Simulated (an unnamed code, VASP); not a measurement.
# MoSeS: VASP beside the unnamed code

POSCAR

```
MoSeS
1.0
    3.2501246790      0.0000000000      0.0000000000
   -1.6250623395      2.8146905375      0.0000000000
    0.0000000000      0.0000000000     30.7751202832
Mo S Se
1 1 1
Direct
    0.3333333333      0.6666666667      0.2942617359
    0.6666666667      0.3333333333      0.3436289154
    0.6666666667      0.3333333333      0.2394414193
```

INCAR.step1

```
PREC = Accurate
ENCUT = 400
EDIFF = 1E-5
ISMEAR = 0
SIGMA = 0.01
LREAL = False
LASPH = True
NELM = 120
ALGO = Normal
ISIF = 2
LWAVE = True
LDIPOL = True
IDIPOL = 3
DIPOL = 0.5 0.5 0.292
GGA = PE
NBANDS = 20
GGA_COMPAT = False
NELMDL = -8
```

File INCAR.step2:

```
PREC = Accurate
ENCUT = 400
EDIFF = 1E-6
ISMEAR = 0
SIGMA = 0.01
LREAL = False
LASPH = True
NELM = 120
ALGO = Normal
ISIF = 2
LWAVE = False
LCHARG = True
LDIPOL = True
IDIPOL = 3
DIPOL = 0.5 0.5 0.292
GGA = PE
LHFCALC = True
AEXX = 0.25
PRECFOCK = Normal
LELF = True
LVHAR = True
LVACPOTAV = True
ISTART = 1
NBANDS = 20
GGA_COMPAT = False
```

Contents of KPOINTS:

```
Automatic mesh
0
Gamma
  6 6 1
```

Input for the unnamed code:

```yaml
crystal:
  lattice:
    - [3.250124679, 0.0, 0.0]
    - [-1.6250623395, 2.8146905375, 0.0]
    - [0.0, 0.0, 30.7751202832]
  atoms:
    - { symbol: Mo, position: [0.3333333333, 0.6666666667, 0.2942617359] }
    - { symbol: S, position: [0.6666666667, 0.3333333333, 0.3436289154] }
    - { symbol: Se, position: [0.6666666667, 0.3333333333, 0.2394414193] }
  periodic: [true, true, false]
kpoints:
  mp_grid: { grid: [6, 6, 1] }
  band_path:
    path: [[0.0, 0.0, 0.0], [0.5, 0.0, 0.0], [0.3333333333, 0.3333333333, 0.0]]
    npoints: 1
hamiltonian:
  xc: pbe0
scf:
  occupations: { method: fixed }
  n_extra_bands: 4
output:
  forces: true
  stress: true
  eigenvalues: true
```

Alike in both runs: task single point; functional PBE0; k mesh 6 × 6 × 1; no spin polarisation.

|  | VASP | unnamed code |
| --- | --- | --- |
| version | VASP 6.6.1 | unnamed code |
| potentials or method | VASP PAW PBE potentials, release 64 (Mo_sv, S, Se) | plane waves, PAW |
| plane-wave cutoff (eV) | 400 | 420 |
| occupations | gaussian, width 0.01 eV | fixed |
| valence electrons in the cell | 26 | 36 |

|  | VASP | unnamed code | unnamed code less VASP |
| --- | --- | --- | --- |
| gap on the k mesh at the Fermi level (eV) | 2.69 | 2.66 | -0.031 |
| rms of the force components (eV/Å) | 0.140 | 0.137 | -0.0034 |

Atom by atom the forces differ by 0.012 eV/Å (rms over components). VASP's potentials hold 26 valence electrons a cell and the unnamed code's 36, so a difference there can come from the potentials and not from the codes. The unnamed code's warnings: stress exchange threshold loose, stress scf threshold loose.

Time and hardware:

- unnamed code: 32 s of wall time on 1 NVIDIA H100 GPU, with 2 threads of an AMD EPYC 7R13 (Zen 3).

Each run was timed once on a shared host, so it is rough. A run may also have computed things that aren't shown. The unnamed code was a development build.
